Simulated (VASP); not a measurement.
# MgCr (Pm-3m) in VASP: single point with PBE

Aim: the single point of MgCr with PBE.

Program: VASP 6.6.1. These are calculated values, not measurements. Logs are shortened: lines on timing, memory, paths and dates and some standing lists are left out, and cuts for length are marked.

## 1. The cell of the first run

It takes space group Pm-3m (No. 221, cubic). The conventional cell has a = 3.316 Å, b = 3.316 Å, c = 3.316 Å, α = 90.00°, β = 90.00°, γ = 90.00°. Within 3.8 Å of Mg (site symmetry m-3m) lie 8 Cr at 2.87 Å and 6 Mg at 3.32 Å. Cr (site symmetry m-3m) has 8 Mg at 2.87 Å and 6 Cr at 3.32 Å within 3.8 Å.

## 2. Single point, PBE, collinear spin, ferromagnetic start

The input, INCAR:

```
PREC = Accurate ; ENCUT = 600
EDIFF = 1E-6 ; ISMEAR = 0
SIGMA = 0.1 ; LREAL = F
LASPH = T ; NELM = 200
ALGO = Normal ; ISIF = 2
LWAVE = F ; LCHARG = F
ISPIN = 2 ; MAGMOM = 0 3.41
LORBIT = 11 ; LMAXMIX = 4
GGA = PE ; NBANDS = 18
GGA_COMPAT = F
```

The input, KPOINTS:

```
regular mesh
0
Gamma
  6 6 6
```

The input, POSCAR:

```
MgCr
1.0
    3.3155638657      0.0000000000      0.0000000000
    0.0000000000      3.3155638657      0.0000000000
    0.0000000000      0.0000000000      3.3155638657
Mg Cr
1 1
Direct
    0.0000000000      0.0000000000      0.0000000000
    0.5000000000      0.5000000000      0.5000000000
```

Potentials or basis: VASP PAW PBE potentials, release 64 (Mg, Cr_pv).

Started as:

```
$ cat potpaw_PBE.64/Mg/POTCAR potpaw_PBE.64/Cr_pv/POTCAR > POTCAR
$ mpirun -np 1 vasp_std > vasp.out
```

OUTCAR:

```text
PREC = Accurate
   ENCUT = 600
   EDIFF = 1E-6
   ISMEAR = 0
   LREAL = F
   LASPH = T
   NELM = 200
   ISIF = 2
   ISPIN = 2
   LORBIT = 11
   GGA = PE

 ion  position               nearest neighbor table
   1  0.000  0.000  0.000-   2 2.87   2 2.87   2 2.87   2 2.87   2 2.87   2 2.87   2 2.87   2 2.87

   2  0.500  0.500  0.500-   1 2.87   1 2.87   1 2.87   1 2.87   1 2.87   1 2.87   1 2.87   1 2.87

  LATTYP: Found a simple cubic cell.
 ALAT       =     3.3155638657

  Lattice vectors:

 A1 = (   3.3155638657,   0.0000000000,   0.0000000000)
 A2 = (   0.0000000000,   3.3155638657,   0.0000000000)
 A3 = (   0.0000000000,   0.0000000000,   3.3155638657)

Analysis of symmetry for initial positions (statically):
=====================================================================
 Subroutine PRICEL returns:
 Original cell was already a primitive cell.

 Routine SETGRP: Setting up the symmetry group for a
 simple cubic supercell.

 Subroutine GETGRP returns: Found 48 space group operations
 (whereof 48 operations were pure point group operations)
 out of a pool of 48 trial point group operations.

The static configuration has the point symmetry O_h .

Analysis of symmetry for dynamics (positions and initial velocities):
=====================================================================
 Subroutine PRICEL returns:
 Original cell was already a primitive cell.

 Routine SETGRP: Setting up the symmetry group for a
 simple cubic supercell.

 Subroutine GETGRP returns: Found 48 space group operations
 (whereof 48 operations were pure point group operations)
 out of a pool of 48 trial point group operations.

The dynamic configuration has the point symmetry O_h .

Analysis of structural, dynamic, and magnetic symmetry:
=====================================================================
 Subroutine PRICEL returns:
 Original cell was already a primitive cell.

 Routine SETGRP: Setting up the symmetry group for a
 simple cubic supercell.

 Subroutine GETGRP returns: Found 48 space group operations
 (whereof 48 operations were pure point group operations)
 out of a pool of 48 trial point group operations.

The overall configuration has the point symmetry O_h .

 Subroutine INISYM returns: Found 48 space group operations
 (whereof 48 operations are pure point group operations),
 and found     1 'primitive' translations

----------------------------------------------------------------------------------------

[... 112 lines left out ...]
   GGA     = PE    functional components
   LHFCALC =     F    Hartree Fock is set to
   AEXX    =    0.0000 exact exchange contribution
   IVDW    =     0    specifies the selected vdW correction
   LEPSILON=     F    determine dielectric tensor
   LRPA    =     F    only Hartree local field effects (RPA)
 spin polarized calculation
 Gauss-broadening in eV      SIGMA  =   0.10
  energy-cutoff  :      600.00
  volume of cell :       36.45
 maximum number of plane-waves:      1233
 NGX is ok and might be reduce to    28

 number of electron      13.9999995 magnetization       3.7048502

 Free energy of the ion-electron system (eV)
  ---------------------------------------------------
  ext. energy  EPLUGINS =         0.00000000
  ---------------------------------------------------
  free energy    TOTEN  =        -9.85644238 eV

  energy without entropy =       -9.84537957  energy(sigma->0) =       -9.85091097

 E-fermi :   4.6490     XC(G=0): -10.1267

 val. band max:        4.6423265907   @ k =   0.5000   0.5000   0.3333
 cond. band min:       4.6493039297   @ k =   0.5000   0.5000   0.5000
 fundamental gap:      0.0069773390
 Fermi energy:         4.6490404440

 spin component 1

 k-point     1 :       0.0000    0.0000    0.0000
  band No.  band energies     occupation
      1     -39.1970      1.00000
      2     -39.1970      1.00000
      3     -39.1970      1.00000
      4      -2.4204      1.00000
      5       2.6276      1.00000
      6       2.6276      1.00000
[... 396 lines left out ...]
      4       2.2446      1.00000
      5       2.2446      1.00000
      6       2.2446      1.00000
[... 10 lines left out ...]
     17      11.0553      0.00000
     18      29.0052      0.00000
 Fermi energy:         4.6490404440

 spin component 2

 k-point     1 :       0.0000    0.0000    0.0000
  band No.  band energies     occupation
      1     -35.8100      1.00000
      2     -35.8100      1.00000
      3     -35.8100      1.00000
      4      -1.9132      1.00000
      5       4.9533      0.00001
      6       4.9533      0.00001
[... 397 lines left out ...]
      5       4.1563      1.00000
      6       4.1563      1.00000
[... 10 lines left out ...]
     17      15.5989      0.00000
     18      28.6771      0.00000

------------------------ aborting loop because EDIFF is reached ----------------------------------------

  FORCE on cell =-STRESS in cart. coord.  units (eV):
  Direction    XX          YY          ZZ          XY          YZ          ZX
  --------------------------------------------------------------------------------------
  -------------------------------------------------------------------------------------
  Total        0.0125096      0.0125096      0.0125096     -0.0000000     -0.0000000      0.0000000
  in kB        0.5498997      0.5498997      0.5498997     -0.0000000     -0.0000000      0.0000000
  external PRESSURE =       0.5498997 kB  Pullay stress =       0.0000000 kB

 VOLUME and BASIS-vectors are now :
 -----------------------------------------------------------------------------
  energy-cutoff  :      600.00
  volume of cell :       36.45
      direct lattice vectors                 reciprocal lattice vectors
     3.315563866  0.000000000  0.000000000     0.301607823  0.000000000  0.000000000
     0.000000000  3.315563866  0.000000000     0.000000000  0.301607823  0.000000000
     0.000000000  0.000000000  3.315563866     0.000000000  0.000000000  0.301607823

 POSITION                                       TOTAL-FORCE (eV/Angst)
 -----------------------------------------------------------------------------------
      0.00000      0.00000      0.00000         0.000000      0.000000      0.000000
      1.65778      1.65778      1.65778         0.000000      0.000000      0.000000
 -----------------------------------------------------------------------------------
    total drift:                                0.000000      0.000000      0.000000

  FREE ENERGIE OF THE ION-ELECTRON SYSTEM (eV)
  ---------------------------------------------------
  free  energy   TOTEN  =        -9.8564423828 eV

  energy  without entropy=       -9.8453795670  energy(sigma->0) =       -9.85091097

 total charge

# of ion       s       p       d       tot
------------------------------------------
    1        0.219   0.164   0.021   0.405
    2        0.285   6.166   4.079  10.530
--------------------------------------------------
tot          0.504   6.330   4.100  10.935

 magnetization (x)

# of ion       s       p       d       tot
------------------------------------------
    1       -0.027  -0.010   0.007  -0.030
    2        0.028   0.029   3.361   3.417
--------------------------------------------------
tot          0.001   0.018   3.368   3.387
```

stdout:

```text
POSCAR found type information on POSCAR MgCr
 POSCAR found :  2 types and       2 ions
 scaLAPACK will be used
 LDA part: xc-table for (Slater+PW92), standard interpolation
 POSCAR, INCAR and KPOINTS ok, starting setup
 FFT: planning ... GRIDC
 FFT: planning ... GRID_SOFT
 FFT: planning ... GRID
 WAVECAR not read
 entering main loop
```

Wall time 36 s (1 thread of Intel Xeon 8481C, shared host); peak memory 0.19 GiB.

Results:

```
Free energy                                           : -9.8564 eV
Pressure                                              : 0.1 GPa
Net moment                                            : 3.70 μB per cell
Site moments                                          : Mg -0.03; Cr +3.42 μB
Valence electrons inside the program's atomic spheres : Mg 0.41; Cr 10.53
```
